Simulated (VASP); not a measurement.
# AcSe (Fm-3m) in VASP: further runs

AcSe is run at these levels: PBE; tasks: single point.

All numbers are computed with VASP 6.6.1; they aren't measurements. Logs are shortened: lines on timing, memory, paths and dates and some standing lists are left out, and cuts for length are marked.

### Step 1. The cell of the first run

It takes space group Fm-3m (No. 225, cubic). The conventional cell has a = 6.356 Å, b = 6.356 Å, c = 6.356 Å, α = 90.00°, β = 90.00°, γ = 90.00°. Ac (site symmetry m-3m) has 6 Se at 3.18 Å within 4.2 Å. Se (site symmetry m-3m) has 6 Ac at 3.18 Å within 4.2 Å.

### Step 2. Single point, PBE (32.10 Å³/atom)

The input, INCAR:

```
PREC = Accurate
ENCUT = 500
EDIFF = 1E-6
ISMEAR = 0
SIGMA = 0.05
LREAL = F
LASPH = T
NELM = 200
ALGO = Normal
ISIF = 2
LWAVE = F
LCHARG = F
GGA = PE
NBANDS = 16
GGA_COMPAT = F
LMAXMIX = 6
```

The input, KPOINTS:

```
regular mesh
0
Gamma
  10 10 10
```

The input, POSCAR:

```
AcSe
1.0
    0.0000000000      3.1780355489      3.1780355489
    3.1780355489      0.0000000000      3.1780355489
    3.1780355489      3.1780355489      0.0000000000
Ac Se
1 1
Direct
    0.5000000000      0.5000000000      0.5000000000
    0.0000000000      0.0000000000      0.0000000000
```

Potentials or basis: VASP PAW PBE potentials, release 64 (Ac, Se).

On the command line:

```
> cat potpaw_PBE.64/Ac/POTCAR potpaw_PBE.64/Se/POTCAR > POTCAR
> mpirun -np 1 vasp_std > vasp.out
```

OUTCAR:

```text
PREC = Accurate
   ENCUT = 500
   EDIFF = 1E-6
   ISMEAR = 0
   LREAL = F
   LASPH = T
   NELM = 200
   ISIF = 2
   GGA = PE

 ion  position               nearest neighbor table
   1  0.500  0.500  0.500-   2 3.18   2 3.18   2 3.18   2 3.18   2 3.18   2 3.18
   2  0.000  0.000  0.000-   1 3.18   1 3.18   1 3.18   1 3.18   1 3.18   1 3.18

  LATTYP: Found a face centered cubic cell.
 ALAT       =     6.3560710978

  Lattice vectors:

 A1 = (   0.0000000000,   3.1780355489,   3.1780355489)
 A2 = (   3.1780355489,   0.0000000000,   3.1780355489)
 A3 = (   3.1780355489,   3.1780355489,   0.0000000000)

Analysis of symmetry for initial positions (statically):
=====================================================================
 Subroutine PRICEL returns:
 Original cell was already a primitive cell.

 Routine SETGRP: Setting up the symmetry group for a
 face centered cubic supercell.

 Subroutine GETGRP returns: Found 48 space group operations
 (whereof 48 operations were pure point group operations)
 out of a pool of 48 trial point group operations.

The static configuration has the point symmetry O_h .

Analysis of symmetry for dynamics (positions and initial velocities):
=====================================================================
 Subroutine PRICEL returns:
 Original cell was already a primitive cell.

 Routine SETGRP: Setting up the symmetry group for a
 face centered cubic supercell.

 Subroutine GETGRP returns: Found 48 space group operations
 (whereof 48 operations were pure point group operations)
 out of a pool of 48 trial point group operations.

The dynamic configuration has the point symmetry O_h .

 Subroutine INISYM returns: Found 48 space group operations
 (whereof 48 operations are pure point group operations),
 and found     1 'primitive' translations

----------------------------------------------------------------------------------------

                                     Primitive cell

  volume of cell :      64.1957

  direct lattice vectors                    reciprocal lattice vectors
     0.000000000  3.178035549  3.178035549    -0.157329895  0.157329895  0.157329895
     3.178035549  0.000000000  3.178035549     0.157329895 -0.157329895  0.157329895
     3.178035549  3.178035549  0.000000000     0.157329895  0.157329895 -0.157329895

  length of vectors
     4.494420975  4.494420975  4.494420975     0.272503372  0.272503372  0.272503372

  position of ions in fractional coordinates (direct lattice)
     0.500000000  0.500000000  0.500000000
     0.000000000  0.000000000  0.000000000

  ion indices of the primitive-cell ions
   primitive index   ion index
                 1           1
                 2           2

----------------------------------------------------------------------------------------

 KPOINTS: regular mesh

Automatic generation of k-mesh.
 Grid dimensions read from file:
 generate k-points for:   10   10   10

 Generating k-lattice:

  Cartesian coordinates                     Fractional coordinates (reciprocal lattice)
    -0.015732990  0.015732990  0.015732990     0.100000000  0.000000000  0.000000000
     0.015732990 -0.015732990  0.015732990     0.000000000  0.100000000  0.000000000
     0.015732990  0.015732990 -0.015732990     0.000000000  0.000000000  0.100000000

  Length of vectors
     0.027250337  0.027250337  0.027250337

  Shift w.r.t. Gamma in fractional coordinates (k-lattice)
     0.000000000  0.000000000  0.000000000

 Subroutine IBZKPT returns following result:
 ===========================================

 Found     47 irreducible k-points:

 Following reciprocal coordinates:
            Coordinates               Weight
  0.000000  0.000000  0.000000      1.000000
  0.100000  0.000000  0.000000      8.000000
  0.200000  0.000000  0.000000      8.000000
  0.300000  0.000000  0.000000      8.000000
  0.400000  0.000000  0.000000      8.000000
  0.500000  0.000000  0.000000      4.000000
[... 16 lines left out ...]
  0.300000  0.300000  0.000000      6.000000
  0.400000  0.300000  0.000000     24.000000
 [... further k-points ...]
   k-points           NKPTS =     47   k-points in BZ     NKDIM =     47   number of bands    NBANDS=     16
   number of dos      NEDOS =    301   number of ions     NIONS =      2
   total plane-waves  NPLWV =  46656
   dimension x,y,z NGX =    36 NGY =   36 NGZ =   36
   dimension x,y,z NGXF=    72 NGYF=   72 NGZF=   72
   ions per type =               1   1
   NGX,Y,Z   is equivalent  to a cutoff of  13.32, 13.32, 13.32 a.u.
   NGXF,Y,Z  is equivalent  to a cutoff of  26.63, 26.63, 26.63 a.u.
 SYSTEM =  unknown system
   PREC   = accura    normal or accurate (medium, high low for compatibility)
   ISTART =      0    job   : 0-new  1-cont  2-samecut
   ICHARG =      2    charge: 1-file 2-atom 10-const
   ISPIN  =      1    spin polarized calculation?
   LNONCOLLINEAR =      F non collinear calculations
   LSORBIT =      F    spin-orbit coupling
   LASPH  =      T    aspherical Exc in radial PAW
   ENCUT  =  500.0 eV  36.75 Ry    6.06 a.u.   8.19  8.19  8.19*2*pi/ulx,y,z
   NELM   =    200;   NELMIN=  2; NELMDL= -5     # of ELM steps
   EDIFF  = 0.1E-05   stopping-criterion for ELM
   LREAL  =      F    real-space projection
   EDIFFG = 0.1E-04   stopping-criterion for IOM
   NSW    =      0    number of steps for IOM
   IBRION =     -1    ionic relax: 0-MD 1-quasi-New 2-CG
   NFREE  =      0    steps in history (QN), initial steepest desc. (CG)
   ISIF   =      2    stress and relaxation
   ISYM   =      2    0-nonsym 1-usesym 2-fastsym
   POTIM  = 0.5000    time-step for ionic-motion
   TEBEG  =    0.0;   TEEND  =   0.0 temperature during run
   PSTRESS=    0.0 pullay stress
   NELECT =      17.0000    total number of electrons
   NUPDOWN=      -1.0000    fix difference up-down
   EMIN   =  10.00;   EMAX   =-10.00  energy-range for DOS
   EFERMI =   0.00;   METHOD = LEGACY
   ISMEAR =     0;   SIGMA  =   0.05  broadening in eV -4-tet -1-fermi 0-gaus
   EFERMI_NEDOS =   21; number of points for ismear=-14 and -15
   IALGO  =     38    algorithm
   IMIX   =      4    mixing-type and parameters
     AMIX     =   0.40;   BMIX     =  1.00
     AMIX_MAG =   1.60;   BMIX_MAG =  1.00
  volume/ion in A,a.u.               =      32.10       216.61
  Fermi-wavevector in a.u.,A,eV,Ry     =   1.051290  1.986649 15.037294  1.105210
  Thomas-Fermi vector in A             =   2.186327
   LORBIT       =      0    0 simple, 1 ext, 2 COOP (PROOUT), +10 PAW based schemes
   GGA     = PE    functional components
   LHFCALC =     F    Hartree Fock is set to
   AEXX    =    0.0000 exact exchange contribution
   IVDW    =     0    specifies the selected vdW correction
   LEPSILON=     F    determine dielectric tensor
   LRPA    =     F    only Hartree local field effects (RPA)
 non-spin polarized calculation
 Gauss-broadening in eV      SIGMA  =   0.05
  energy-cutoff  :      500.00
  volume of cell :       64.20
 maximum number of plane-waves:      1660
 NGX is ok and might be reduce to    36
   NGX = 17   NGY = 17   NGZ = 17

 number of electron      16.9999999 magnetization

 Free energy of the ion-electron system (eV)
  ---------------------------------------------------
  ext. energy  EPLUGINS =         0.00000000
  ---------------------------------------------------
  free energy    TOTEN  =       -11.27944478 eV

  energy without entropy =      -11.27864991  energy(sigma->0) =      -11.27904734

 E-fermi :   6.8469     XC(G=0):  -9.6536

 val. band max:        6.7948042131   @ k =  -0.4000   0.3000   0.0000
 cond. band min:       6.8499116470   @ k =   0.1000   0.0000   0.0000
 fundamental gap:      0.0551074339
 Fermi energy:         6.8469218125

 k-point     1 :       0.0000    0.0000    0.0000
  band No.  band energies     occupation
      1     -29.2811      2.00000
      2      -8.8982      2.00000
      3      -8.8982      2.00000
      4      -8.8982      2.00000
      5      -7.4087      2.00000
      6       3.5661      2.00000
[... 8 lines left out ...]
     15       9.3808      0.00000
     16      11.8475      0.00000

 k-point     2 :       0.1000    0.0000    0.0000
  band No.  band energies     occupation
      1     -29.2790      2.00000
      2      -9.0721      2.00000
      3      -8.9019      2.00000
      4      -8.9019      2.00000
      5      -7.2092      2.00000
      6       3.1506      2.00000
[... 8 lines left out ...]
     15       9.7043      0.00000
     16      11.8149      0.00000

 k-point     3 :       0.2000    0.0000    0.0000
  band No.  band energies     occupation
      1     -29.2733      2.00000
      2      -9.4090      2.00000
      3      -8.9116      2.00000
      4      -8.9116      2.00000
      5      -6.8027      2.00000
      6       2.3825      2.00000
[... 8 lines left out ...]
     15      10.4002      0.00000
     16      11.6737      0.00000

 k-point     4 :       0.3000    0.0000    0.0000
  band No.  band energies     occupation
      1     -29.2664      2.00000
      2      -9.7189      2.00000
      3      -8.9233      2.00000
      4      -8.9233      2.00000
      5      -6.4018      2.00000
      6       1.6854      2.00000
[... 8 lines left out ...]
     15      11.0298      0.00000
     16      11.3376      0.00000
[... 324 lines left out ...]
 k-point    22 :      -0.2000    0.2000    0.0000
  band No.  band energies     occupation
      1     -29.2640      2.00000
      2      -9.6642      2.00000
      3      -9.0587      2.00000
      4      -8.9111      2.00000
      5      -6.4317      2.00000
      6       1.6466      2.00000
[... 8 lines left out ...]
     15      11.1318      0.00000
     16      11.3253      0.00000

 k-point    23 :       0.3000    0.3000    0.0000
  band No.  band energies     occupation
      1     -29.2616      2.00000
      2      -9.4849      2.00000
      3      -9.0363      2.00000
      4      -9.0363      2.00000
      5      -6.8133      2.00000
      6       2.0524      2.00000
[... 8 lines left out ...]
     15      11.3015      0.00000
     16      11.3877      0.00000

 k-point    24 :       0.4000    0.3000    0.0000
  band No.  band energies     occupation
      1     -29.2572      2.00000
      2      -9.5287      2.00000
      3      -9.0806      2.00000
      4      -9.0563      2.00000
      5      -6.8388      2.00000
      6       2.2798      2.00000
[... 8 lines left out ...]
     15      10.9326      0.00000
     16      11.3820      0.00000

 [... further k-points ...]

------------------------ aborting loop because EDIFF is reached ----------------------------------------

  FORCE on cell =-STRESS in cart. coord.  units (eV):
  Direction    XX          YY          ZZ          XY          YZ          ZX
  --------------------------------------------------------------------------------------
  -------------------------------------------------------------------------------------
  Total       -0.4713864     -0.4713864     -0.4713864      0.0000000      0.0000000      0.0000000
  in kB      -11.7647133    -11.7647133    -11.7647133      0.0000000      0.0000000      0.0000000
  external PRESSURE =     -11.7647133 kB  Pullay stress =       0.0000000 kB

 VOLUME and BASIS-vectors are now :
 -----------------------------------------------------------------------------
  energy-cutoff  :      500.00
  volume of cell :       64.20
      direct lattice vectors                 reciprocal lattice vectors
     0.000000000  3.178035549  3.178035549    -0.157329895  0.157329895  0.157329895
     3.178035549  0.000000000  3.178035549     0.157329895 -0.157329895  0.157329895
     3.178035549  3.178035549  0.000000000     0.157329895  0.157329895 -0.157329895

 POSITION                                       TOTAL-FORCE (eV/Angst)
 -----------------------------------------------------------------------------------
      3.17804      3.17804      3.17804         0.000000      0.000000     -0.000000
      0.00000      0.00000      0.00000        -0.000000      0.000000      0.000000
 -----------------------------------------------------------------------------------
    total drift:                                0.000000      0.000000      0.000000

  FREE ENERGIE OF THE ION-ELECTRON SYSTEM (eV)
  ---------------------------------------------------
  free  energy   TOTEN  =       -11.2794447769 eV

  energy  without entropy=      -11.2786499072  energy(sigma->0) =      -11.27904734
```

Wall time 48 s (1 thread of Intel Xeon 8259CL, shared host); peak memory 0.25 GiB.

Results:

```yaml
Free_energy: -11.2794 eV
Pressure: -1.2 GPa
Band_gap_on_the_k_mesh: zero (an odd number of electrons rules out a gap without spin polarisation)
```

Caveat: spin-orbit coupling is left out, which moves the levels of the heavy elements; an odd number of electrons without spin polarisation forces a metal; a magnetic or distorted state may lie lower.

### Step 3. Single point, PBE (32.73 Å³/atom)

This run uses another cell than the first one, of 32.73 Å³/atom.

The input, INCAR:

```
  ALGO = Normal
  EDIFF = 1E-6
  ENCUT = 500
  GGA = PE
  GGA_COMPAT = F
  ISIF = 2
  ISMEAR = 0
  LASPH = T
  LCHARG = F
  LMAXMIX = 6
  LREAL = F
  LWAVE = F
  NBANDS = 16
  NELM = 200
  PREC = Accurate
  SIGMA = 0.05
```

The input, KPOINTS:

```
k-points
0
Gamma
  10 10 10
```

The input, POSCAR:

```
AcSe
1.0
    0.0000000000      3.1986727217      3.1986727217
    3.1986727217      0.0000000000      3.1986727217
    3.1986727217      3.1986727217      0.0000000000
Ac Se
1 1
Direct
    0.5000000000      0.5000000000      0.5000000000
    0.0000000000      0.0000000000      0.0000000000
```

Potentials or basis: VASP PAW PBE potentials, release 64 (Ac, Se).

On the command line:

```
> cat potpaw_PBE.64/Ac/POTCAR potpaw_PBE.64/Se/POTCAR > POTCAR
> mpirun -np 1 vasp_std > vasp.out
```

Wall time 51 s (1 thread of Intel Xeon 8259CL, shared host); peak memory 0.25 GiB.

The run converged. Its results:

| Quantity | Value |
| --- | --- |
| Free energy | -11.2662 eV |
| Pressure | -2.2 GPa |
| Band gap on the k mesh | zero (an odd number of electrons rules out a gap without spin polarisation) |

Levels at points of the mesh, in eV from the Fermi level:
```csv
k point,band 5,band 6,band 7,band 8,band 9,band 10,band 11,band 12,band 13,band 14
"(0.00, 0.00, 0.00)",-14.20,-3.26,-3.26,-3.26,-0.46,0.17,0.17,0.17,1.18,1.18
"(0.50, 0.00, 0.00)",-12.90,-5.73,-4.47,-4.47,1.47,2.36,2.88,2.88,3.10,3.10
"(0.50, 0.50, 0.00)",-14.01,-3.73,-3.35,-3.35,-1.69,2.10,2.47,3.43,3.79,3.85
```

Caveat: spin-orbit coupling is left out, which moves the levels of the heavy elements; an odd number of electrons without spin polarisation forces a metal; a magnetic or distorted state may lie lower.

The gap in the log of VASP goes by the Fermi energy; the results here count the filled bands.